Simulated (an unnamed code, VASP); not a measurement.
**CaF2 in VASP and in the unnamed code**

The input INCAR:

```
ALGO = Normal
EDIFF = 1E-6
ENCUT = 600
GGA = CA
GGA_COMPAT = F
ISIF = 2
ISMEAR = 0
LASPH = T
LCHARG = F
LREAL = F
LWAVE = F
NBANDS = 19
NELM = 120
PREC = Accurate
SIGMA = 0.1
```

The input KPOINTS:

```
k-points
0
Gamma
  6 6 6
```

File POSCAR:

```
CaF2
1.0
    0.0000000000      2.7316045000      2.7316045000
    2.7316045000      0.0000000000      2.7316045000
    2.7316045000      2.7316045000      0.0000000000
Ca F
1 2
Direct
    0.0000000000      0.0000000000      0.0000000000
    0.2500000000      0.2500000000      0.2500000000
    0.7500000000      0.7500000000      0.7500000000
```

Input for the unnamed code:

```yaml
crystal:
  lattice:
    - [0.0, 2.7316045, 2.7316045]
    - [2.7316045, 0.0, 2.7316045]
    - [2.7316045, 2.7316045, 0.0]
  atoms:
    - { symbol: Ca, position: [0.0, 0.0, 0.0] }
    - { symbol: F, position: [0.25, 0.25, 0.25] }
    - { symbol: F, position: [0.75, 0.75, 0.75] }
basis:
  ecutwfc: 420
kpoints:
  mp_grid: { grid: [6, 6, 6] }
hamiltonian:
  xc: lda
  pseudopotentials: { kind: paw, paw: { folder: soft_1 } }
scf:
  occupations: { method: gaussian, width: 0.1 }
output:
  forces: true
  stress: true
  eigenvalues: true
```

Alike in both runs: task single point; functional LDA; k mesh 6 × 6 × 6; occupations gaussian, width 0.1 eV; no spin polarisation.

|  | VASP | unnamed code |
| --- | --- | --- |
| version | VASP 6.6.1 | unnamed code |
| potentials or method | VASP PAW LDA potentials, release 64 (Ca_sv, F), cutoff 600 eV | scalar-relativistic, plane waves, PAW |
| valence electrons in the cell | 24 | 24 |

VASP gave:

- gap on the k mesh at the Fermi level (eV): 6.90
- least direct gap on the mesh (eV): 7.16
- pressure (GPa): -6.2

Task: Estimate the unnamed code's values.

Result: gap on the k mesh at the Fermi level (eV): 6.92; least direct gap on the mesh (eV): 7.18; pressure (GPa): -6.5.

LDA's correlation is that of Perdew and Zunger in VASP and of Perdew and Wang (1992) in the unnamed code.

Cost of the runs:

- unnamed code: 0.35 s of wall time on 4 threads of an AMD EPYC 7R43 (Zen 3), started by `dft run input.yaml --threads 4 --pin off --max-ram 10240MiB --backend cpu --events-out ev --progress --plain --runs-dir out`.

Each run was timed once on a shared host, so it is rough. A run may also have computed things that aren't shown. The unnamed code was a development build.
